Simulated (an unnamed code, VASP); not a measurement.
Si: VASP beside the unnamed code

```
CELL_PARAMETERS angstrom
-3.13291 3.13291 3.36787
3.13291 -3.13291 3.36787
3.13291 3.13291 -3.36787
ATOMIC_POSITIONS crystal
Si 0.20479 0.20479 0.20479
Si 0.50000 0.00000 0.29521
Si 0.29521 0.50000 0.00000
Si 0.00000 0.29521 0.50000
Si 0.79521 0.79521 0.79521
Si 0.50000 0.00000 0.70479
Si 0.70479 0.50000 0.00000
Si 0.00000 0.70479 0.50000
```

Alike in both runs: task single point; functional PBEsol; k mesh 10 × 10 × 10; occupations gaussian, width 0.15 eV; no spin polarisation.

```csv
,VASP,unnamed code
version,VASP 6.6.1,unnamed code
potentials or method,"VASP PAW PBE potentials, release 64 (Si)","scalar-relativistic, plane waves, PAW"
plane-wave cutoff (eV),520,420
valence electrons in the cell,32,32
```

The unnamed code gave:

* gap on the k mesh at the Fermi level (eV): none
* pressure (GPa): 10.4
* traceless stress, the component that is largest in VASP (GPa): -8.30
* rms of the force components (eV/Å): 0.466

Problem. Which values does VASP return?

Solution. gap on the k mesh at the Fermi level (eV): none; pressure (GPa): 10.6; traceless stress, the component that is largest in VASP (GPa): -8.31; rms of the force components (eV/Å): 0.472.

VASP's potentials were made for PBE, not for PBEsol, and the unnamed code warns of the same on its side. Atom by atom the forces differ by 0.007 eV/Å (rms over components). A gap of «none» marks a metal or a gap that the smearing closes.

Run times:

|  | VASP | unnamed code |
| --- | --- | --- |
| wall time | not given | 2.6 s |
| run on | 1 core | 4 threads |
| processor | Intel Xeon Platinum 8259CL (Skylake/Cascade Lake) | AMD EPYC 9R45 (Zen 5) |
| launch command | `mpirun -np 1 vasp_std > vasp.out` | `dft run input.yaml --threads 4 --pin off --max-ram 8192MiB --backend cpu --events-out ev --progress --plain --runs-dir out` |

Each time is that of a single run on a shared host, so it is rough. A run may also have computed things that aren't shown. The unnamed code was a development build.
